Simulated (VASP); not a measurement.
# Ba3BiO (Pm-3m) in VASP: single point with PBE

Aim: the single point of Ba3BiO with PBE.

Everything below comes from runs of VASP 6.6.1. Logs are shortened: lines on timing, memory, paths and dates and some standing lists are left out, and cuts for length are marked.

### 1 The cell of the first run

It takes space group Pm-3m (No. 221, cubic). The conventional cell has a = 5.446 Å, b = 5.446 Å, c = 5.446 Å, α = 90.00°, β = 90.00°, γ = 90.00°. Within 5.1 Å of Bi (site symmetry m-3m) lie 12 Ba at 3.85 Å and 8 O at 4.72 Å. Within 3.6 Å of Ba (site symmetry 4/mmm) lie 2 O at 2.72 Å. Within 3.6 Å of O (site symmetry m-3m) lie 6 Ba at 2.72 Å.

### 2 Single point, PBE

INCAR reads:

```
  PREC = Accurate
  ENCUT = 600
  EDIFF = 1E-6
  ISMEAR = -1
  SIGMA = 0.1
  LREAL = F
  LASPH = T
  NELM = 120
  ALGO = Normal
  ISIF = 2
  LWAVE = F
  LCHARG = T
  GGA = PE
  LELF = T
  LVHAR = T
  NBANDS = 34
  GGA_COMPAT = F
```

KPOINTS reads:

```
Automatic mesh
0
Gamma
  6 6 6
```

POSCAR reads:

```
Ba3BiO
1.0
    5.4458630000      0.0000000000      0.0000000000
    0.0000000000      5.4458630000      0.0000000000
    0.0000000000      0.0000000000      5.4458630000
Bi Ba O
1 3 1
Direct
    0.5000000000      0.5000000000      0.5000000000
    0.5000000000      0.0000000000      0.0000000000
    0.0000000000      0.5000000000      0.0000000000
    0.0000000000      0.0000000000      0.5000000000
    0.0000000000      0.0000000000      0.0000000000
```

Potentials or basis: VASP PAW PBE potentials, release 64 (Bi_d, Ba_sv, O).

The run is started by

```bash
cat potpaw_PBE.64/Bi_d/POTCAR potpaw_PBE.64/Ba_sv/POTCAR potpaw_PBE.64/O/POTCAR > POTCAR
mpirun -np 1 vasp_std > vasp.out
```

OUTCAR:

```text
PREC = Accurate
   ENCUT = 600
   EDIFF = 1E-6
   ISMEAR = -1
   LREAL = F
   LASPH = T
   NELM = 120
   ISIF = 2
   GGA = PE

 ion  position               nearest neighbor table
   1  0.500  0.500  0.500-   2 3.85   3 3.85   4 3.85   2 3.85   3 3.85   2 3.85   4 3.85   2 3.85
                             3 3.85   4 3.85   3 3.85   4 3.85
   2  0.500  0.000  0.000-   5 2.72   5 2.72   4 3.85   1 3.85   1 3.85   4 3.85   1 3.85   3 3.85
                             1 3.85   3 3.85   4 3.85   3 3.85   4 3.85   3 3.85
   3  0.000  0.500  0.000-   5 2.72   5 2.72   4 3.85   1 3.85   1 3.85   4 3.85   2 3.85   4 3.85
                             2 3.85   4 3.85   1 3.85   2 3.85   1 3.85   2 3.85
   4  0.000  0.000  0.500-   5 2.72   5 2.72   3 3.85   1 3.85   2 3.85   3 3.85   2 3.85   1 3.85
                             3 3.85   3 3.85   1 3.85   2 3.85   2 3.85   1 3.85
   5  0.000  0.000  0.000-   2 2.72   3 2.72   4 2.72   4 2.72   3 2.72   2 2.72

  LATTYP: Found a simple cubic cell.
 ALAT       =     5.4458630000

  Lattice vectors:

 A1 = (   5.4458630000,   0.0000000000,   0.0000000000)
 A2 = (   0.0000000000,   5.4458630000,   0.0000000000)
 A3 = (   0.0000000000,   0.0000000000,   5.4458630000)

Analysis of symmetry for initial positions (statically):
=====================================================================
 Subroutine PRICEL returns:
 Original cell was already a primitive cell.

 Routine SETGRP: Setting up the symmetry group for a
 simple cubic supercell.

 Subroutine GETGRP returns: Found 48 space group operations
 (whereof 48 operations were pure point group operations)
 out of a pool of 48 trial point group operations.

The static configuration has the point symmetry O_h .

Analysis of symmetry for dynamics (positions and initial velocities):
=====================================================================
 Subroutine PRICEL returns:
 Original cell was already a primitive cell.

 Routine SETGRP: Setting up the symmetry group for a
 simple cubic supercell.

 Subroutine GETGRP returns: Found 48 space group operations
 (whereof 48 operations were pure point group operations)
 out of a pool of 48 trial point group operations.

The dynamic configuration has the point symmetry O_h .

 Subroutine INISYM returns: Found 48 space group operations
 (whereof 48 operations are pure point group operations),
 and found     1 'primitive' translations

----------------------------------------------------------------------------------------

                                     Primitive cell

  volume of cell :     161.5103

  direct lattice vectors                    reciprocal lattice vectors
     5.445863000  0.000000000  0.000000000     0.183625626  0.000000000  0.000000000
     0.000000000  5.445863000  0.000000000     0.000000000  0.183625626  0.000000000
     0.000000000  0.000000000  5.445863000     0.000000000  0.000000000  0.183625626

  length of vectors
     5.445863000  5.445863000  5.445863000     0.183625626  0.183625626  0.183625626

  position of ions in fractional coordinates (direct lattice)
     0.500000000  0.500000000  0.500000000
     0.500000000  0.000000000  0.000000000
     0.000000000  0.500000000  0.000000000
     0.000000000  0.000000000  0.500000000
     0.000000000  0.000000000  0.000000000

  ion indices of the primitive-cell ions
   primitive index   ion index
                 1           1
                 2           2
                 3           3
                 4           4
                 5           5

----------------------------------------------------------------------------------------

 KPOINTS: Automatic mesh

Automatic generation of k-mesh.
 Grid dimensions read from file:
 generate k-points for:    6    6    6

 Generating k-lattice:

  Cartesian coordinates                     Fractional coordinates (reciprocal lattice)
     0.030604271  0.000000000  0.000000000     0.166666667  0.000000000  0.000000000
     0.000000000  0.030604271  0.000000000     0.000000000  0.166666667  0.000000000
     0.000000000  0.000000000  0.030604271     0.000000000  0.000000000  0.166666667

  Length of vectors
     0.030604271  0.030604271  0.030604271

  Shift w.r.t. Gamma in fractional coordinates (k-lattice)
     0.000000000  0.000000000  0.000000000

 Subroutine IBZKPT returns following result:
 ===========================================

 Found     20 irreducible k-points:

 Following reciprocal coordinates:
            Coordinates               Weight
  0.000000  0.000000  0.000000      1.000000
  0.166667  0.000000  0.000000      6.000000
  0.333333  0.000000  0.000000      6.000000
  0.500000  0.000000  0.000000      3.000000
  0.166667  0.166667  0.000000     12.000000
  0.333333  0.166667  0.000000     24.000000
[... 12 lines left out ...]
  0.500000  0.500000  0.333333      6.000000
  0.500000  0.500000  0.500000      1.000000
   k-points           NKPTS =     20   k-points in BZ     NKDIM =     20   number of bands    NBANDS=     34
   number of dos      NEDOS =    301   number of ions     NIONS =      5
   total plane-waves  NPLWV = 110592
   dimension x,y,z NGX =    48 NGY =   48 NGZ =   48
   dimension x,y,z NGXF=    96 NGYF=   96 NGZF=   96
   ions per type =               1   3   1
   NGX,Y,Z   is equivalent  to a cutoff of  14.65, 14.65, 14.65 a.u.
   NGXF,Y,Z  is equivalent  to a cutoff of  29.31, 29.31, 29.31 a.u.
 SYSTEM =  unknown system
   PREC   = accura    normal or accurate (medium, high low for compatibility)
   ISTART =      0    job   : 0-new  1-cont  2-samecut
   ICHARG =      2    charge: 1-file 2-atom 10-const
   ISPIN  =      1    spin polarized calculation?
   LNONCOLLINEAR =      F non collinear calculations
   LSORBIT =      F    spin-orbit coupling
   LASPH  =      T    aspherical Exc in radial PAW
   ENCUT  =  600.0 eV  44.10 Ry    6.64 a.u.  10.88 10.88 10.88*2*pi/ulx,y,z
   NELM   =    120;   NELMIN=  2; NELMDL= -5     # of ELM steps
   EDIFF  = 0.1E-05   stopping-criterion for ELM
   LREAL  =      F    real-space projection
   EDIFFG = 0.1E-04   stopping-criterion for IOM
   NSW    =      0    number of steps for IOM
   IBRION =     -1    ionic relax: 0-MD 1-quasi-New 2-CG
   NFREE  =      0    steps in history (QN), initial steepest desc. (CG)
   ISIF   =      2    stress and relaxation
   ISYM   =      2    0-nonsym 1-usesym 2-fastsym
   POTIM  = 0.5000    time-step for ionic-motion
   TEBEG  =    0.0;   TEEND  =   0.0 temperature during run
   PSTRESS=    0.0 pullay stress
   NELECT =      51.0000    total number of electrons
   NUPDOWN=      -1.0000    fix difference up-down
   EMIN   =  10.00;   EMAX   =-10.00  energy-range for DOS
   EFERMI =   0.00;   METHOD = LEGACY
   ISMEAR =    -1;   SIGMA  =   0.10  broadening in eV -4-tet -1-fermi 0-gaus
   EFERMI_NEDOS =   21; number of points for ismear=-14 and -15
   IALGO  =     38    algorithm
   IMIX   =      4    mixing-type and parameters
     AMIX     =   0.40;   BMIX     =  1.00
     AMIX_MAG =   1.60;   BMIX_MAG =  1.00
  volume/ion in A,a.u.               =      32.30       217.99
  Fermi-wavevector in a.u.,A,eV,Ry     =   1.114803  2.106672 16.909130  1.242786
  Thomas-Fermi vector in A             =   2.251402
   LORBIT       =      0    0 simple, 1 ext, 2 COOP (PROOUT), +10 PAW based schemes
   GGA     = PE    functional components
   LHFCALC =     F    Hartree Fock is set to
   AEXX    =    0.0000 exact exchange contribution
   IVDW    =     0    specifies the selected vdW correction
   LEPSILON=     F    determine dielectric tensor
   LRPA    =     F    only Hartree local field effects (RPA)
 non-spin polarized calculation
  energy-cutoff  :      600.00
  volume of cell :      161.51
 maximum number of plane-waves:      5449
 NGX is ok and might be reduce to    48

 number of electron      51.0000000 magnetization

 Free energy of the ion-electron system (eV)
  ---------------------------------------------------
  ext. energy  EPLUGINS =         0.00000000
  ---------------------------------------------------
  free energy    TOTEN  =       -21.83166322 eV

  energy without entropy =      -21.73171710  energy(sigma->0) =      -21.78169016

 E-fermi :   4.7399     XC(G=0):  -9.1887

 val. band max:        4.7089266698   @ k =   0.3333   0.0000   0.0000
 cond. band min:       4.7495506947   @ k =   0.3333   0.1667   0.0000
 fundamental gap:      0.0406240248
 Fermi energy:         4.7398718107

 k-point     1 :       0.0000    0.0000    0.0000
  band No.  band energies     occupation
      1     -24.2441      2.00000
      2     -23.9768      2.00000
      3     -23.9768      2.00000
      4     -17.7945      2.00000
      5     -17.7945      2.00000
      6     -17.7945      2.00000
[... 26 lines left out ...]
     33       7.5833      0.00000
     34       7.5833      0.00000

 k-point     2 :       0.1667    0.0000    0.0000
  band No.  band energies     occupation
      1     -24.2282      2.00000
      2     -23.9919      2.00000
      3     -23.9765      2.00000
      4     -17.7947      2.00000
      5     -17.7947      2.00000
      6     -17.7945      2.00000
[... 26 lines left out ...]
     33       7.6979      0.00000
     34       7.8946      0.00000

 k-point     3 :       0.3333    0.0000    0.0000
  band No.  band energies     occupation
      1     -24.1878      2.00000
      2     -24.0310      2.00000
      3     -23.9759      2.00000
      4     -17.7951      2.00000
      5     -17.7951      2.00000
      6     -17.7944      2.00000
[... 26 lines left out ...]
     33       7.9486      0.00000
     34       8.4157      0.00000
[... 556 lines left out ...]
 k-point    19 :       0.5000    0.5000    0.3333
  band No.  band energies     occupation
      1     -24.0609      2.00000
      2     -24.0593      2.00000
      3     -24.0593      2.00000
      4     -17.7942      2.00000
      5     -17.7942      2.00000
      6     -17.7938      2.00000
[... 26 lines left out ...]
     33       7.9033      0.00000
     34       8.3399      0.00000

 k-point    20 :       0.5000    0.5000    0.5000
  band No.  band energies     occupation
      1     -24.0590      2.00000
      2     -24.0590      2.00000
      3     -24.0590      2.00000
      4     -17.7938      2.00000
      5     -17.7938      2.00000
      6     -17.7938      2.00000
[... 26 lines left out ...]
     33       8.2419      0.00000
     34       8.2419      0.00000

------------------------ aborting loop because EDIFF is reached ----------------------------------------

  FORCE on cell =-STRESS in cart. coord.  units (eV):
  Direction    XX          YY          ZZ          XY          YZ          ZX
  --------------------------------------------------------------------------------------
  -------------------------------------------------------------------------------------
  Total        1.4948959      1.4948959      1.4948959     -0.0000000      0.0000000     -0.0000000
  in kB       14.8293250     14.8293250     14.8293250     -0.0000000      0.0000000     -0.0000000
  external PRESSURE =      14.8293250 kB  Pullay stress =       0.0000000 kB

 VOLUME and BASIS-vectors are now :
 -----------------------------------------------------------------------------
  energy-cutoff  :      600.00
  volume of cell :      161.51
      direct lattice vectors                 reciprocal lattice vectors
     5.445863000  0.000000000  0.000000000     0.183625626  0.000000000  0.000000000
     0.000000000  5.445863000  0.000000000     0.000000000  0.183625626  0.000000000
     0.000000000  0.000000000  5.445863000     0.000000000  0.000000000  0.183625626

 POSITION                                       TOTAL-FORCE (eV/Angst)
 -----------------------------------------------------------------------------------
      2.72293      2.72293      2.72293         0.000000      0.000000      0.000000
      2.72293      0.00000      0.00000         0.000000      0.000000      0.000000
      0.00000      2.72293      0.00000         0.000000      0.000000      0.000000
      0.00000      0.00000      2.72293         0.000000      0.000000      0.000000
      0.00000      0.00000      0.00000         0.000000      0.000000      0.000000
 -----------------------------------------------------------------------------------
    total drift:                                0.000000     -0.000000      0.000000

  FREE ENERGIE OF THE ION-ELECTRON SYSTEM (eV)
  ---------------------------------------------------
  free  energy   TOTEN  =       -21.8316632218 eV

  energy  without entropy=      -21.7317171039  energy(sigma->0) =      -21.78169016
```

Wall time 2.8 min (1 thread of Intel Xeon 8481C, shared host); peak memory 0.4 GiB.

What came out:

```yaml
Free_energy: -21.8317 eV
Pressure: 1.5 GPa
Band_gap_on_the_k_mesh: zero (an odd number of electrons rules out a gap without spin polarisation)
```

Caveat: spin-orbit coupling is left out, which moves the levels of the heavy elements.

The gap in the log of VASP goes by the Fermi energy; the results here count the filled bands.